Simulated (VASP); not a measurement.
# Li (Im-3m) in VASP: relaxation of volume and atoms at fixed shape with PBEsol

Aim: the relaxation of volume and atoms at fixed shape of Li with PBEsol.

Everything below comes from runs of VASP 6.6.1. Logs are shortened: lines on timing, memory, paths and dates and some standing lists are left out, and cuts for length are marked.

## 1. The cell of the first run

The structure is cubic, space group Im-3m (No. 229). The conventional cell has a = 3.509 Å, b = 3.509 Å, c = 3.509 Å, α = 90.00°, β = 90.00°, γ = 90.00°. Li (site symmetry m-3m) has 14 Li at 3.04 to 3.51 Å within 4.0 Å.

## 2. Relaxation of volume and atoms at fixed shape, PBEsol

File INCAR:

```
PREC = Accurate ; ENCUT = 750
EDIFF = 1E-7 ; ISMEAR = -1
SIGMA = 0.05 ; LREAL = False
LASPH = True ; NELM = 120
ALGO = Normal ; ISIF = 8
LWAVE = False ; LCHARG = False
GGA = PS ; IBRION = 2
NSW = 80 ; EDIFFG = -0.03
GGA_COMPAT = False ; NELMIN = 4
```

File KPOINTS:

```
Automatic mesh
0
Gamma
  10 10 10
```

File POSCAR:

```
Li
1.0
   -1.7546500000      1.7546500000      1.7546500000
    1.7546500000     -1.7546500000      1.7546500000
    1.7546500000      1.7546500000     -1.7546500000
Li
1
Direct
    0.0000000000      0.0000000000      0.0000000000
```

Potentials or basis: VASP PAW PBE potentials, release 64 (Li_sv).

Started as:

```sh
> cat potpaw_PBE.64/Li_sv/POTCAR > POTCAR
> mpirun -np 1 vasp_std > vasp.out
```

OUTCAR:

```text
PREC = Accurate
   ENCUT = 750
   EDIFF = 1E-7
   ISMEAR = -1
   LREAL = False
   LASPH = True
   NELM = 120
   ISIF = 8
   GGA = PS
   IBRION = 2
   NSW = 80
   EDIFFG = -0.03
   NELMIN = 4

 ion  position               nearest neighbor table
   1  0.000  0.000  0.000-

  LATTYP: Found a body centered cubic cell.
 ALAT       =     3.5093000000

  Lattice vectors:

 A1 = (  -1.7546500000,   1.7546500000,   1.7546500000)
 A2 = (   1.7546500000,  -1.7546500000,   1.7546500000)
 A3 = (   1.7546500000,   1.7546500000,  -1.7546500000)

Analysis of symmetry for initial positions (statically):
=====================================================================
 Subroutine PRICEL returns:
 Original cell was already a primitive cell.

 Routine SETGRP: Setting up the symmetry group for a
 body centered cubic supercell.

 Subroutine GETGRP returns: Found 48 space group operations
 (whereof 48 operations were pure point group operations)
 out of a pool of 48 trial point group operations.

The static configuration has the point symmetry O_h .

Analysis of symmetry for dynamics (positions and initial velocities):
=====================================================================
 Subroutine PRICEL returns:
 Original cell was already a primitive cell.

 Routine SETGRP: Setting up the symmetry group for a
 body centered cubic supercell.

 Subroutine GETGRP returns: Found 48 space group operations
 (whereof 48 operations were pure point group operations)
 out of a pool of 48 trial point group operations.

The dynamic configuration has the point symmetry O_h .

 Subroutine INISYM returns: Found 48 space group operations
 (whereof 48 operations are pure point group operations),
 and found     1 'primitive' translations

----------------------------------------------------------------------------------------

                                     Primitive cell

  volume of cell :      21.6088

  direct lattice vectors                    reciprocal lattice vectors
    -1.754650000  1.754650000  1.754650000     0.000000000  0.284957114  0.284957114
     1.754650000 -1.754650000  1.754650000     0.284957114  0.000000000  0.284957114
     1.754650000  1.754650000 -1.754650000     0.284957114  0.284957114  0.000000000

  length of vectors
     3.039142950  3.039142950  3.039142950     0.402990215  0.402990215  0.402990215
[... 87 lines left out ...]
   POTIM  = 0.5000    time-step for ionic-motion
   TEBEG  =    0.0;   TEEND  =   0.0 temperature during run
   PSTRESS=    0.0 pullay stress
   NELECT =       3.0000    total number of electrons
   NUPDOWN=      -1.0000    fix difference up-down
   EMIN   =  10.00;   EMAX   =-10.00  energy-range for DOS
   EFERMI =   0.00;   METHOD = LEGACY
   ISMEAR =    -1;   SIGMA  =   0.05  broadening in eV -4-tet -1-fermi 0-gaus
   EFERMI_NEDOS =   21; number of points for ismear=-14 and -15
   IALGO  =     38    algorithm
   IMIX   =      4    mixing-type and parameters
     AMIX     =   0.40;   BMIX     =  1.00
     AMIX_MAG =   1.60;   BMIX_MAG =  1.00
  volume/ion in A,a.u.               =      21.61       145.82
  Fermi-wavevector in a.u.,A,eV,Ry     =   0.847692  1.601906  9.776898  0.718582
  Thomas-Fermi vector in A             =   1.963238
   LORBIT       =      0    0 simple, 1 ext, 2 COOP (PROOUT), +10 PAW based schemes
   GGA     = PS    functional components
   LHFCALC =     F    Hartree Fock is set to
   AEXX    =    0.0000 exact exchange contribution
   IVDW    =     0    specifies the selected vdW correction
   LEPSILON=     F    determine dielectric tensor
   LRPA    =     F    only Hartree local field effects (RPA)
 conjugate gradient relaxation of ions
 non-spin polarized calculation
  energy-cutoff  :      750.00
  volume of cell :       21.61
 maximum number of plane-waves:      1048
   NGX = 13   NGY = 13   NGZ = 13

--------------------------------------- Ionic step        1  -------------------------------------------

 number of electron       2.9999999 magnetization

 Free energy of the ion-electron system (eV)
  ---------------------------------------------------
  ext. energy  EPLUGINS =         0.00000000
  ---------------------------------------------------
  free energy    TOTEN  =        -1.95873538 eV

  energy without entropy =       -1.95240572  energy(sigma->0) =       -1.95557055

------------------------ aborting loop because EDIFF is reached ----------------------------------------

  FORCE on cell =-STRESS in cart. coord.  units (eV):
  Direction    XX          YY          ZZ          XY          YZ          ZX
  --------------------------------------------------------------------------------------
  -------------------------------------------------------------------------------------
  Total       -0.1182628     -0.1182628     -0.1182628      0.0000000     -0.0000000      0.0000000
  in kB       -8.7685382     -8.7685382     -8.7685382      0.0000000     -0.0000000      0.0000000
  external PRESSURE =      -8.7685382 kB  Pullay stress =       0.0000000 kB
[... 57 lines left out ...]
--------------------------------------- Ionic step        3  -------------------------------------------

 number of electron       3.0000004 magnetization

 Free energy of the ion-electron system (eV)
  ---------------------------------------------------
  ext. energy  EPLUGINS =         0.00000000
  ---------------------------------------------------
  free energy    TOTEN  =        -1.96282353 eV

  energy without entropy =       -1.95646321  energy(sigma->0) =       -1.95964337

 E-fermi :   0.6680     XC(G=0):  -7.0307

 val. band max:        0.6318073805   @ k =   0.3000   0.2000   0.0000
 cond. band min:       0.7421853592   @ k =  -0.3000   0.4000   0.2000
 fundamental gap:      0.1103779786
 Fermi energy:         0.6680242779

 k-point     1 :       0.0000    0.0000    0.0000
  band No.  band energies     occupation
      1     -45.2534      2.00000
      2      -2.9333      2.00000
      3      15.3272      0.00000
      4      15.3272      0.00000
      5      15.3272      0.00000
[... 177 lines left out ...]
 k-point    24 :      -0.3000    0.3000    0.1000
  band No.  band energies     occupation
      1     -45.2382      2.00000
      2      -1.0296      2.00000
      3       7.9569      0.00000
      4      10.8747      0.00000
      5      13.2572      0.00000

 [... further k-points ...]

------------------------ aborting loop because EDIFF is reached ----------------------------------------

  FORCE on cell =-STRESS in cart. coord.  units (eV):
  Direction    XX          YY          ZZ          XY          YZ          ZX
  --------------------------------------------------------------------------------------
  -------------------------------------------------------------------------------------
  Total        0.0017533      0.0017533      0.0017533     -0.0000000     -0.0000000      0.0000000
  in kB        0.1393235      0.1393235      0.1393235     -0.0000000     -0.0000000      0.0000000
  external PRESSURE =       0.1393235 kB  Pullay stress =       0.0000000 kB
[... 16 lines left out ...]
  FREE ENERGIE OF THE ION-ELECTRON SYSTEM (eV)
  ---------------------------------------------------
  free  energy   TOTEN  =        -1.9628235323 eV

  energy  without entropy=       -1.9564632101  energy(sigma->0) =       -1.95964337

 reached required accuracy - stopping structural energy minimisation
```

CONTCAR:

```text
Li
   1.00000000000000
    -1.7146067061280719    1.7146067061280719    1.7146067061280719
     1.7146067061280719   -1.7146067061280719    1.7146067061280719
     1.7146067061280719    1.7146067061280719   -1.7146067061280719
  Li
     1
Direct
     0.0000000000000000    0.0000000000000000    0.0000000000000000

  0.00000000E+00  0.00000000E+00  0.00000000E+00
```

It took 22 s on 1 thread of Intel Xeon 8481C, shared host; peak memory 0.15 GiB.

Results:

```yaml
Free_energy: -1.9628 eV
Relaxed_volume: 20.16 Å³/atom
Relaxed_cell: a = 2.970 Å, b = 2.970 Å, c = 2.970 Å, α = 109.47°, β = 109.47°, γ = 109.47°
Space_group_after_relaxing_to_0.1_Å: Im-3m (No. 229)
Energy_gained_by_relaxing: 4.1 meV/atom
Ionic_steps: 3
Pressure_after_relaxing: 0.0 GPa
Band_gap_on_the_k_mesh: zero (an odd number of electrons rules out a gap without spin polarisation)
```

Step by step:
| step | energy change (eV) | largest force (eV/Å) | pressure (GPa) | volume (Å³) |
| --- | --- | --- | --- | --- |
| 1 | 0.0000 | 0.0000 | -0.88 | 21.61 |
| 2 | -0.0018 | 0.0000 | -0.67 | 21.24 |
| 3 | -0.0041 | 0.0000 | 0.01 | 20.16 |

Final structure:
```
Li
1.0
    -1.71461    1.71461    1.71461
     1.71461   -1.71461    1.71461
     1.71461    1.71461   -1.71461
Li
1
Direct
  0.00000 0.00000 0.00000
```

Caveat: the PAW data sets were made with another functional, which shifts forces and pressure a little.

The gap in the log of VASP goes by the Fermi energy; the results here count the filled bands.